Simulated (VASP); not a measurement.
Write the native input for VASP 6.6.1 that does the following.

| Quantity | Value |
| --- | --- |
| Task | single point |
| Functional | LDA |
| Potentials or basis | VASP PAW LDA potentials, release 64 (Si, Al, O) |
| Cutoff | 520 eV |
| k mesh | 1 × 1 × 1, shifted |
| Occupations | fermi-dirac, width 0.01 eV |
| Spin | no spin polarisation |
| Dipole correction | no |
| Further INCAR settings | LREAL = Auto; ALGO = Normal; EDIFF = 1e-06; NBANDS = 120 |

The structure of Al14SiO24 (a cell with a defect) lies in POSCAR:

```
Al14SiO24
1.0
    2.4039417622      1.3879164235      4.3742070937
   -4.8078835245      2.7758328471      8.7484141875
    0.0000000000     -5.5516656942      8.7484141875
Si Al O
1 14 24
Direct
    0.6608628913      0.3292309501      0.3306945380
    0.1497102135      0.0754374997      0.0711916125
    0.3541144081      0.1746322920      0.1738508056
    0.6490676210      0.3244311852      0.8227581709
    0.8471662086      0.4259353148      0.9291973264
    0.1410646762      0.0897497406      0.5634467098
    0.3532077398      0.1757448570      0.6749189342
    0.6411424758      0.8251425128      0.3269550955
    0.8495684775      0.9263595147      0.4275064868
    0.1307099507      0.5625718340      0.0921461302
    0.3430946385      0.6819061784      0.1722864522
    0.6510904503      0.8269393052      0.8214512384
    0.8576552287      0.9262016114      0.9229099681
    0.1729991150      0.5680785458      0.5665269697
    0.3552104175      0.6758688917      0.6815037005
    0.4431027584      0.0284802712      0.3739344471
    0.9344327953      0.1316712031      0.2810838178
    0.0416280005      0.3699928913      0.2149474265
    0.7507825448      0.2207516083      0.0274217502
    0.3056459639      0.2693348932      0.4627697845
    0.5565962353      0.4610115919      0.1367048241
    0.4455450006      0.0281282430      0.8735777558
    0.9447253631      0.1291124769      0.7713168462
    0.0536199527      0.3760385251      0.7212133162
    0.7476463593      0.2172237990      0.5223831318
    0.2524260004      0.2752319165      0.9690815962
    0.5163742931      0.4789313922      0.6431938436
    0.4214477643      0.5233329867      0.3696972712
    0.9427072898      0.6461356761      0.2591651999
    0.0579624094      0.8797511644      0.2217380349
    0.7483386630      0.7213561467      0.0307203696
    0.2486029907      0.7773838931      0.4718900642
    0.5550598880      0.9746652273      0.1233724017
    0.4404744325      0.5279159142      0.8841521572
    0.9370834128      0.6245177931      0.7870791117
    0.0573225636      0.8775803419      0.7207801926
    0.7561717409      0.7198228438      0.5278614116
    0.2541791957      0.7794263355      0.9690754389
    0.5572452057      0.9688528579      0.6264791275
```

One way to write it, as run:

INCAR

```
SYSTEM = Al14SiO24
ALGO     = Normal         ! electronic algorithm
EDIFF    = 1E-6           ! SCF threshold, eV
ENCUT    = 520            ! plane-wave cutoff, eV
GGA_COMPAT= .FALSE.      
ISIF     = 2              ! what is computed and relaxed
ISMEAR   = -1             ! smearing method
LASPH    = .TRUE.         ! aspherical terms in the spheres
LCHARG   = .FALSE.        ! write CHGCAR
LREAL    = Auto         
LWAVE    = .FALSE.        ! write WAVECAR
NBANDS   = 120            ! bands
NELM     = 120            ! most SCF steps
PREC     = Accurate       ! precision mode
SIGMA    = 0.01           ! smearing width, eV
```

KPOINTS

```
Automatic mesh
0
Gamma
  1 1 1
  0.25 0.25 0.25
```

Potentials or basis: VASP PAW LDA potentials, release 64 (Si, Al, O).

Command:

```sh
$ cat potpaw_LDA.64/Si/POTCAR potpaw_LDA.64/Al/POTCAR potpaw_LDA.64/O/POTCAR > POTCAR
$ mpirun -np 1 vasp_std > vasp.out
```

Results of the run:

```yaml
Pressure: -11.6 GPa
Largest_force: 0.358 eV/Å
```

Caveat: the k points lie up to 1.22 Å⁻¹ apart, too coarse for converged energies, forces and pressures.

Wall time 5.1 min on 1 thread of Intel Xeon 8481C (shared host), peak memory 0.44 GiB.
